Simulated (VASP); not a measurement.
Runs of VASP 6.6.1 on BAs. The structure is cubic, space group F-43m (No. 216). The conventional cell has a = 4.784 Å, b = 4.784 Å, c = 4.784 Å, α = 90.00°, β = 90.00°, γ = 90.00°. Within 2.7 Å of B (site symmetry -43m) lie 4 As at 2.07 Å. As (site symmetry -43m) has 4 B at 2.07 Å within 2.7 Å. 

| level | potentials or basis | k mesh | cutoff (eV) | grid for exact exchange (PRECFOCK) | screening parameter | gap on the mesh (eV) | pressure (GPa) |
| --- | --- | --- | --- | --- | --- | --- | --- |
| PBEsol | VASP PAW PBE potentials, release 64 (B, As) | 4 × 4 × 4 | 500 | - | - | 1.30 | 0.1 |
| PBE | VASP PAW PBE potentials, release 64 (B, As) | 10 × 10 × 10 | 500 | - | - | 1.18 | 2.8 |
| PBE | VASP PAW PBE potentials, release 64 (B, As) | 4 × 4 × 4 | 500 | - | - | 1.42 | 3.4 |
| r2SCAN | VASP PAW PBE potentials, release 64 (B, As) | 6 × 6 × 6 | 550 | - | - | 1.47 | 0.3 |
| PBE | VASP PAW PBE potentials, release 64 (B, As) | 6 × 6 × 6 | 500 | - | - | 1.28 | (a) |
| HSE06 | VASP PAW PBE potentials, release 64 (B, As) | 6 × 6 × 6 | 420 | Normal | 0.2079 1/Å | 1.95 | (c) |
| LDA | VASP PAW LDA potentials, release 64 (B, As) | 4 × 4 × 4 | 500 | - | - | (b) | -3.1 |
| PBE | VASP PAW PBE potentials, release 64 (B, As) | 8 × 8 × 8 | 500 | - | - | 1.19 | 2.8 |
| PBEsol | VASP PAW PBE potentials, release 64 (B, As) | 6 × 6 × 6 | 500 | - | - | 1.18 | -0.5 |

Alike in all rows: task single point; no spin polarisation; cell as given; smearing gaussian 0.01 eV.

Q: Estimate the missing entries.

A: (a) 2.9; (b) 1.32; (c) -1.2.

Caveats: some runs use coarse meshes; the PAW data sets were made with another functional, which shifts forces and pressure a little (some runs).

A k mesh can miss the band edges, and the runs leave out spin-orbit coupling on As.

Wall times with 2 atoms in the input: LDA single point, 2.6 s; PBEsol single point (2 runs), 3.9 to 4.8 s each; PBE single point (4 runs), 3.8 to 10 s each; r2SCAN single point, 22 s; HSE06 single point, 4.8 min. They ran on one MPI rank of Intel Xeon Platinum 8375C (Ice Lake). Launch command: `mpirun -np 1 vasp_std > vasp.out`. The times give a sense of scale, and aren't a controlled comparison. The hosts were shared with other jobs, which can slow a run.
